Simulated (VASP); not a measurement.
**SrMn3: single point with PBE**

The system is SrMn3.

```
Sr Mn
1.0
     4.27790    0.00000    0.00000
     0.00000    4.27790    0.00000
     0.00000    0.00000    4.27790
Sr Mn
1 3
Direct
  0.00000 0.00000 0.00000
  0.00000 0.50000 0.50000
  0.50000 0.50000 0.00000
  0.50000 0.00000 0.50000
```

```yaml
Program: VASP 6.6.1
Task: single point
Functional: PBE
Potentials_or_basis: VASP PAW PBE potentials, release 64 (Sr_sv, Mn_pv)
Cutoff: 520 eV
k_mesh: 8 × 8 × 8
Occupations: gaussian, width 0.05 eV
Spin: no spin polarisation
Dipole_correction: no
Further_INCAR_settings: ALGO = Normal; EDIFF = 1e-06; NBANDS = 32
```

```
Pressure               : -12.9 GPa
Band gap on the k mesh : zero (an odd number of electrons rules out a gap without spin polarisation)
```

Levels at points of the mesh, in eV from the Fermi level:
| k point | band 22 | band 23 | band 24 | band 25 | band 26 | band 27 |
| --- | --- | --- | --- | --- | --- | --- |
| (0.00, 0.00, 0.00) | -0.15 | -0.15 | 0.46 | 0.46 | 0.83 | 0.96 |
| (0.50, 0.00, 0.00) | -0.68 | -0.60 | -0.13 | 0.02 | 0.14 | 0.18 |
| (0.50, 0.50, 0.00) | -0.63 | -0.44 | -0.42 | -0.03 | 0.01 | 0.01 |
| (0.50, 0.50, 0.50) | -0.19 | -0.19 | 0.08 | 0.08 | 0.11 | 0.84 |

Wall time 28 s on 1 thread of Intel(R) Xeon(R) 6975P-C (Granite Rapids) (shared host), peak memory 0.22 GiB.

Caveat: the cell stands under tension; the run has no spin polarisation. Spin polarisation is off, so any magnetic state and its effect on volume and gap are missing.
